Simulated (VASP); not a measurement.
# Hf7SiO15 (a cell with a defect) in VASP: a series of runs

The runs below take Hf7SiO15 (a cell with a defect) through single point, with PBE.

All numbers are computed with VASP 6.6.1; they aren't measurements. Logs are shortened: lines on timing, memory, paths and dates and some standing lists are left out, and cuts for length are marked.

## Step 1: The cell of the first run

The cell holds a defect, 23 atoms: a = 7.471 Å, b = 6.784 Å, c = 7.336 Å, α = 63.75°, β = 65.72°, γ = 61.72°.

## Step 2: Single point, PBE

INCAR reads:

```
PREC = Accurate ; ENCUT = 520
EDIFF = 1E-6 ; ISMEAR = -1
SIGMA = 0.01 ; LREAL = F
LASPH = T ; NELM = 120
ALGO = Normal ; ISIF = 2
LWAVE = F ; LCHARG = F
GGA = PE ; NBANDS = 99
GGA_COMPAT = F
```

KPOINTS reads:

```
Automatic mesh
0
Gamma
  1 1 1
  0.25 0.25 0.25
```

POSCAR reads:

```
Hf7SiO15
1.0
   -0.8929106200      5.2124939800      5.2775973300
    4.2687115500      0.0000000000      5.2725637200
    5.1616221700      5.2124939800     -0.0050336100
Hf Si O
7 1 15
Direct
    0.4376567685      0.2710386189      0.0202414170
    0.9387051922      0.7805883646      0.5197266216
    0.0081608536      0.7839076760      0.9477514765
    0.5016016883      0.2667086140      0.4419972594
    0.0749931479      0.2106357672      0.4865697542
    0.5437074493      0.7515653893      0.9704301939
    0.9780623180      0.2307973790      0.0553582166
    0.6207074329      0.5744804591      0.5026666772
    0.1112862841      0.8536812900      0.6149751355
    0.6315797764      0.3410160986      0.1160033003
    0.0912399565      0.4218414351      0.1387298737
    0.6135792528      0.9300135592      0.6421070549
    0.3457246113      0.6549163567      0.9263708127
    0.8597653507      0.1716854784      0.3920886756
    0.3873795446      0.0987604095      0.3552689197
    0.8817434308      0.5850899388      0.8620671974
    0.2976780650      0.0507012795      0.0273066369
    0.0181265083      0.1418492576      0.8021509738
    0.5457799926      0.6211248212      0.3009908595
    0.1805435267      0.4627458023      0.4812124948
    0.6912332140      0.9744852815      0.9671930877
    0.4941974925      0.3918919497      0.6787055679
    0.9536220852      0.8800225610      0.2057002476
```

Potentials or basis: VASP PAW PBE potentials, release 64 (Hf_pv, Si, O).

The run is started by

```
cat potpaw_PBE.64/Hf_pv/POTCAR potpaw_PBE.64/Si/POTCAR potpaw_PBE.64/O/POTCAR > POTCAR
mpirun -np 1 vasp_std > vasp.out
```

OUTCAR:

```text
PREC = Accurate
   ENCUT = 520
   EDIFF = 1E-6
   ISMEAR = -1
   LREAL = F
   LASPH = T
   NELM = 120
   ISIF = 2
   GGA = PE

 ion  position               nearest neighbor table
   1  0.438  0.271  0.020-  21 2.06  10 2.15  15 2.16  17 2.17  22 2.18  13 2.20  11 2.22   4 3.30
                             5 3.38   6 3.38   3 3.45   8 3.47   7 3.47   6 3.54
   2  0.939  0.781  0.520-   9 2.01  23 2.06  12 2.10  20 2.10  16 2.23  14 2.24   8 3.34   4 3.40
                             3 3.40   5 3.40   6 3.41   7 3.44   5 3.60
   3  0.008  0.784  0.948-  21 2.07  23 2.09   9 2.13  11 2.15  18 2.20  13 2.20  16 2.36   7 3.35
                             5 3.38   2 3.40   1 3.45   6 3.51   7 3.58
   4  0.502  0.267  0.442-  12 2.07  20 2.09  10 2.10  15 2.11  22 2.22  19 2.29  14 2.34   8 2.87
                             5 3.25   1 3.30   2 3.40   7 3.50   6 3.59
   5  0.075  0.211  0.487-  15 2.02  18 2.04   9 2.10  14 2.15  20 2.18  11 2.29   8 3.10   4 3.25
                             3 3.38   1 3.38   2 3.40   7 3.46   2 3.60
   6  0.544  0.752  0.970-  13 2.05  17 2.06  12 2.13  16 2.17  19 2.19  21 2.24  10 2.35   1 3.38
                             2 3.41   7 3.50   3 3.51   1 3.54   4 3.59
   7  0.978  0.231  0.055-  18 2.07  17 2.07  16 2.12  14 2.17  23 2.20  11 2.22  10 2.23   3 3.35
                             2 3.44   5 3.46   1 3.47   6 3.50   4 3.50   3 3.58
   8  0.621  0.574  0.503-  19 1.64  22 1.67   4 2.87   5 3.10   2 3.34   1 3.47
   9  0.111  0.854  0.615-   2 2.01   5 2.10   3 2.13
  10  0.632  0.341  0.116-   4 2.10   1 2.15   7 2.23   6 2.35
  11  0.091  0.422  0.139-   3 2.15   1 2.22   7 2.22   5 2.29
  12  0.614  0.930  0.642-   4 2.07   2 2.10   6 2.13
  13  0.346  0.655  0.926-   6 2.05   1 2.20   3 2.20
  14  0.860  0.172  0.392-   5 2.15   7 2.17   2 2.24   4 2.34
  15  0.387  0.099  0.355-   5 2.02   4 2.11   1 2.16
  16  0.882  0.585  0.862-   7 2.12   6 2.17   2 2.23   3 2.36
  17  0.298  0.051  0.027-   6 2.06   7 2.07   1 2.17
  18  0.018  0.142  0.802-   5 2.04   7 2.07   3 2.20
  19  0.546  0.621  0.301-   8 1.64   6 2.19   4 2.29
  20  0.181  0.463  0.481-   4 2.09   2 2.10   5 2.18
  21  0.691  0.974  0.967-   1 2.06   3 2.07   6 2.24
  22  0.494  0.392  0.679-   8 1.67   1 2.18   4 2.22
  23  0.954  0.880  0.206-   2 2.06   3 2.09   7 2.20

  LATTYP: Found a base centered monoclinic cell.
 ALAT       =    10.3232492488
 B/A-ratio  =     1.0098552993
 C/A-ratio  =     0.6571515129
 COS(beta)  =    -0.6284796796

  Lattice vectors:

 A1 = (  -5.1616221700,   5.2124939800,   0.0050336100)
 A2 = (  -5.1616221700,  -5.2124939800,   0.0050336100)
 A3 = (   4.2687115500,   0.0000000000,   5.2725637200)

Analysis of symmetry for initial positions (statically):
=====================================================================
 Subroutine PRICEL returns:
 Original cell was already a primitive cell.

[... 158 lines left out ...]
   IMIX   =      4    mixing-type and parameters
     AMIX     =   0.40;   BMIX     =  1.00
     AMIX_MAG =   1.60;   BMIX_MAG =  1.00
  volume/ion in A,a.u.               =      12.35        83.31
  Fermi-wavevector in a.u.,A,eV,Ry     =   1.363371  2.576397 25.290237  1.858780
  Thomas-Fermi vector in A             =   2.489780
   LORBIT       =      0    0 simple, 1 ext, 2 COOP (PROOUT), +10 PAW based schemes
   GGA     = PE    functional components
   LHFCALC =     F    Hartree Fock is set to
   AEXX    =    0.0000 exact exchange contribution
   IVDW    =     0    specifies the selected vdW correction
   LEPSILON=     F    determine dielectric tensor
   LRPA    =     F    only Hartree local field effects (RPA)
 non-spin polarized calculation
  energy-cutoff  :      520.00
  volume of cell :      283.94
 maximum number of plane-waves:      7636
 NGX is ok and might be reduce to    56
   NGX = 27   NGY = 25   NGZ = 27

 number of electron     163.9999984 magnetization

 Free energy of the ion-electron system (eV)
  ---------------------------------------------------
  ext. energy  EPLUGINS =         0.00000000
  ---------------------------------------------------
  free energy    TOTEN  =      -224.76773100 eV

  energy without entropy =     -224.76773100  energy(sigma->0) =     -224.76773100

 E-fermi :   3.2335     XC(G=0): -10.9807

 val. band max:        2.8862606843   @ k =   0.2500   0.2500   0.2500
 cond. band min:       6.1053102124   @ k =   0.2500   0.2500   0.2500
 fundamental gap:      3.2190495281
 Fermi energy:         3.2335225647

 k-point     1 :       0.2500    0.2500    0.2500
  band No.  band energies     occupation
      1     -27.0436      2.00000
      2     -26.9858      2.00000
      3     -26.9470      2.00000
      4     -26.8747      2.00000
      5     -26.8494      2.00000
      6     -26.8269      2.00000
[... 86 lines left out ...]
     93       8.4561      0.00000
     94       8.5492      0.00000

 k-point     2 :      -0.0000   -0.2500   -0.0000
  band No.  band energies     occupation
      1     -27.0588      2.00000
      2     -26.9947      2.00000
      3     -26.9222      2.00000
      4     -26.8732      2.00000
      5     -26.8541      2.00000
      6     -26.8240      2.00000
[... 86 lines left out ...]
     93       8.4091      0.00000
     94       8.5986      0.00000
 [bands above 94 left out]

------------------------ aborting loop because EDIFF is reached ----------------------------------------

  FORCE on cell =-STRESS in cart. coord.  units (eV):
  Direction    XX          YY          ZZ          XY          YZ          ZX
  --------------------------------------------------------------------------------------
  -------------------------------------------------------------------------------------
  Total       -4.1823166     -7.1917629     -4.4605495      1.5316973      1.0154737      0.6470279
  in kB      -23.5994092    -40.5807044    -25.1693836      8.6428538      5.7299775      3.6509611
  external PRESSURE =     -29.7831657 kB  Pullay stress =       0.0000000 kB

 VOLUME and BASIS-vectors are now :
 -----------------------------------------------------------------------------
  energy-cutoff  :      520.00
  volume of cell :      283.94
      direct lattice vectors                 reciprocal lattice vectors
    -0.892910620  5.212493980  5.277597330    -0.096792351  0.095923372  0.078363895
     4.268711550  0.000000000  5.272563720     0.096977163 -0.095923372  0.111147536
     5.161622170  5.212493980 -0.005033610     0.096792351  0.095923372 -0.078363895

 POSITION                                       TOTAL-FORCE (eV/Angst)
 -----------------------------------------------------------------------------------
      0.87068      2.38679      3.73874        -0.031441      0.072915      0.086274
      5.17656      7.60207      9.06719        -0.075333      0.057310      0.104413
      8.23092      4.98269      4.17150         0.065065     -0.005618      0.128424
      2.97204      4.91850      4.05127        -0.199334     -0.043257      0.087432
      3.34367      2.92714      1.50392        -0.135574      0.180652     -0.037809
      7.73173      7.89243      6.82726         0.012303      0.114857      0.036876
[... 15 lines left out ...]
      4.73482      6.11375      4.67103        -0.065977     -0.020424     -0.163137
      3.96681      6.04296      9.67177         0.014407      0.063228     -0.042682
 -----------------------------------------------------------------------------------
    total drift:                               -0.000108     -0.001448      0.000807

  FREE ENERGIE OF THE ION-ELECTRON SYSTEM (eV)
  ---------------------------------------------------
  free  energy   TOTEN  =      -224.7677309983 eV

  energy  without entropy=     -224.7677309983  energy(sigma->0) =     -224.76773100
```

Run time: 2.8 min. Hardware: 1 thread of Intel Xeon (Emerald Rapids), shared host; peak memory 0.41 GiB.

Results:

```yaml
Free_energy: -224.7677 eV
Pressure: -3.0 GPa
Largest_force: 0.259 eV/Å
Band_gap_on_the_k_mesh: 3.22 eV
```

Forces in eV/Å, atoms in the order of the input:
```
Hf  -0.031  0.073  0.086
Hf  -0.075  0.057  0.104
Hf   0.065 -0.006  0.128
Hf  -0.199 -0.043  0.087
Hf  -0.136  0.181 -0.038
Hf   0.012  0.115  0.037
Hf  -0.031 -0.058 -0.098
Si   0.092  0.004  0.078
O    0.161 -0.092 -0.137
O   -0.027 -0.026 -0.040
O   -0.088 -0.011  0.050
O   -0.010  0.017 -0.014
O    0.073  0.109 -0.050
O   -0.005 -0.002  0.022
O    0.203 -0.130  0.096
O    0.053 -0.036  0.080
O    0.009  0.020  0.058
O   -0.118  0.024 -0.003
O   -0.061 -0.118 -0.085
O    0.116 -0.034 -0.066
O    0.049 -0.088 -0.095
O   -0.066 -0.020 -0.163
O    0.014  0.063 -0.043
```

Stress tensor (GPa, compression positive):
```
-2.36  0.86  0.37
 0.86 -4.06  0.57
 0.37  0.57 -2.52
```

Levels at points of the mesh, in eV from the valence-band top:
```tsv
k point	band 80	band 81	band 82	band 83	band 84	band 85
(0.25, 0.25, 0.25)	-0.51	-0.34	0.00	3.22	4.05	4.30
```

Caveat: the k points lie up to 0.55 Å⁻¹ apart; spin-orbit coupling is left out, which moves the levels of the heavy elements.

## Step 3: Single point, PBE

INCAR reads:

```
SYSTEM = Hf7SiO15
  PREC = Accurate
  ENCUT = 520
  EDIFF = 1E-6
  ISMEAR = -1
  SIGMA = 0.01
  LREAL = .FALSE.
  LASPH = .TRUE.
  NELM = 120
  ALGO = Normal
  ISIF = 2
  LWAVE = .FALSE.
  LCHARG = .TRUE.
  GGA = PE
  LELF = .TRUE.
  LVHAR = .TRUE.
  NBANDS = 99
  NELECT = 162.0
  GGA_COMPAT = .FALSE.
```

KPOINTS is that of step 2.

POSCAR reads:

```
Hf7SiO15
1.0
   -0.8929106200      5.2124939800      5.2775973300
    4.2687115500      0.0000000000      5.2725637200
    5.1616221700      5.2124939800     -0.0050336100
Hf Si O
7 1 15
Direct
    0.4554032493      0.2749994834     -0.0141844977
    0.9582603363      0.7434554174      0.4999164302
    0.0169200498      0.7728188335      0.9406894319
    0.5123384907      0.2933021787      0.4396030484
    0.0839444433      0.1897250694      0.4894737582
    0.5518830762      0.7316664226      1.0069721238
    0.9944198989      0.2144244862      0.0477626265
    0.4646544065      0.7088087888      0.5663718165
    0.1612015469      0.8165298159      0.5995709558
    0.6156336679      0.3497276429      0.1197493819
    0.1241835281      0.3995328893      0.1382763582
    0.7182487077      0.6566882150      0.5553935843
    0.3732215152      0.6828541905      0.8563902495
    0.8600150226      0.1381138274      0.4059727312
    0.4101298443      0.0263080165      0.4486192305
    0.8842246355      0.5870961289      0.8729851799
    0.3134162643      0.0560804214     -0.0071088984
    0.0016662415      0.1427659292      0.7971371648
    0.5129415013      0.6446368362      0.3199171224
    0.1949582150      0.4456864012      0.4628845890
    0.6949585585      0.9644188162      0.9565675687
    0.4830798002      0.4036367305      0.6753224874
    0.9879497958      0.8679701841      0.1829535259
```

Potentials or basis: VASP PAW PBE potentials, release 64 (Hf_pv, Si, O).

The run is started by

```
cat potpaw_PBE.64/Hf_pv/POTCAR potpaw_PBE.64/Si/POTCAR potpaw_PBE.64/O/POTCAR > POTCAR
mpirun -np 1 vasp_std > vasp.out
```

Wall time 2.3 min (1 thread of Intel Xeon 8481C, shared host); peak memory 0.41 GiB.

Results (log left out):

```
Free energy   : -235.1728 eV
Largest force : 0.271 eV/Å
```

Forces on the atoms (eV/Å):
```
Hf  -0.096 -0.111  0.136
Hf  -0.208  0.040  0.051
Hf   0.104  0.020  0.118
Hf   0.055 -0.082  0.239
Hf   0.138  0.203  0.115
Hf   0.152  0.137  0.076
Hf  -0.092 -0.081 -0.117
Si  -0.024 -0.083  0.015
O    0.168 -0.118 -0.041
O    0.136 -0.004 -0.133
O   -0.079  0.046 -0.012
O   -0.004  0.115  0.206
O    0.030  0.049 -0.037
O   -0.046 -0.048 -0.061
O    0.047 -0.051 -0.072
O   -0.020  0.010  0.011
O    0.023  0.048  0.014
O   -0.122  0.087 -0.006
O   -0.066 -0.076 -0.134
O    0.054 -0.099 -0.090
O   -0.058 -0.033 -0.118
O   -0.122 -0.003 -0.188
O    0.027  0.033  0.028
```

Levels at points of the mesh, in eV from the Fermi level:
| k point | band 79 | band 80 | band 81 | band 82 | band 83 | band 84 |
| --- | --- | --- | --- | --- | --- | --- |
| (0.25, 0.25, 0.25) | -0.78 | -0.61 | -0.27 | 3.55 | 4.11 | 4.34 |

Caveat: the k points lie up to 0.55 Å⁻¹ apart; the cell carries a net charge on a neutralising background, which shifts energy and pressure; the cell is charged against a uniform background, so pressure and absolute levels hang on convention; spin-orbit coupling is left out, which moves the levels of the heavy elements.

## Step 4: Single point, PBE

INCAR reads:

```
PREC = Accurate
ENCUT = 520
EDIFF = 1E-6
ISMEAR = -1
SIGMA = 0.01
LREAL = False
LASPH = True
NELM = 120
ALGO = Normal
ISIF = 2
LWAVE = False
LCHARG = True
GGA = PE
LELF = True
LVHAR = True
NBANDS = 99
GGA_COMPAT = False
```

KPOINTS is that of step 3.

POSCAR reads:

```
Hf7SiO15
1.0
   -0.8929106200      5.2124939800      5.2775973300
    4.2687115500      0.0000000000      5.2725637200
    5.1616221700      5.2124939800     -0.0050336100
Hf Si O
7 1 15
Direct
    0.4367709443      0.2706983008      0.0194551218
    0.9488324903      0.7583089038      0.5101668755
    0.0125620014      0.7790368181      0.9414031601
    0.5124151616      0.2872493377      0.4330993664
    0.0698810413      0.2077115337      0.4885981969
    0.5444840407      0.7374723568      0.9975624892
    0.9814834694      0.2239508233      0.0494250604
    0.5636640499      0.6409305437      0.5362553149
    0.1158253931      0.8476917503      0.6134341446
    0.6419687503      0.3442744391      0.1116285713
    0.0878464078      0.4171612912      0.1268932691
    0.8199403384      0.5189412446      0.5241683220
    0.3436449830      0.6485093477      0.9462354590
    0.8528623078      0.1493538877      0.4035061028
    0.3864084668      0.1280499546      0.3459833379
    0.8704309536      0.5962280563      0.8523403222
    0.3022216703      0.0430436368      0.0327225611
    0.0481510854      0.1267950810      0.7972842953
    0.5480707230      0.6290227024      0.3105622610
    0.2012486786      0.4788099326      0.4700158934
    0.6934059578      0.9757451741      0.9530088680
    0.4839267619      0.4026234889      0.6837503342
    0.9511882143      0.8843860673      0.1953151379
```

The run is started by

```
cat potpaw_PBE.64/Hf_pv/POTCAR potpaw_PBE.64/Si/POTCAR potpaw_PBE.64/O/POTCAR > POTCAR
mpirun -np 1 vasp_std > vasp.out
```

Run time: 2.6 min. Hardware: 1 thread of Intel Xeon 8481C, shared host; peak memory 0.41 GiB.

It converged, with:

| Quantity | Value |
| --- | --- |
| Free energy | -223.5637 eV |
| Pressure | -2.5 GPa |
| Largest force | 0.279 eV/Å |
| Band gap on the k mesh | 1.51 eV |

Forces on the atoms (eV/Å):
```
Hf  -0.012  0.023  0.098
Hf  -0.178  0.081  0.113
Hf   0.064  0.030  0.132
Hf  -0.018 -0.248  0.127
Hf   0.019  0.081  0.053
Hf  -0.004  0.216 -0.086
Hf   0.012 -0.022 -0.144
Si   0.056  0.119  0.029
O    0.131 -0.042 -0.071
O    0.028 -0.040  0.016
O   -0.069  0.015  0.047
O   -0.098  0.165  0.060
O    0.027  0.041 -0.093
O   -0.035  0.008  0.009
O    0.152 -0.111 -0.061
O    0.022 -0.028  0.036
O    0.027  0.026  0.090
O    0.017 -0.083 -0.059
O   -0.068 -0.254  0.030
O    0.000 -0.001 -0.012
O    0.049 -0.072 -0.064
O   -0.062  0.014 -0.222
O   -0.061  0.083 -0.028
```

Stress tensor (GPa, compression positive):
```
-1.43 -2.63 -2.44
-2.63 -1.29 -2.18
-2.44 -2.18 -4.63
```

Levels at points of the mesh, in eV from the valence-band top:
| k point | band 80 | band 81 | band 82 | band 83 | band 84 | band 85 |
| --- | --- | --- | --- | --- | --- | --- |
| (0.25, 0.25, 0.25) | -2.02 | -1.84 | 0.00 | 1.51 | 2.65 | 2.88 |

Caveat: the k points lie up to 0.55 Å⁻¹ apart; spin-orbit coupling is left out, which moves the levels of the heavy elements.

[end of part 1 of 2]
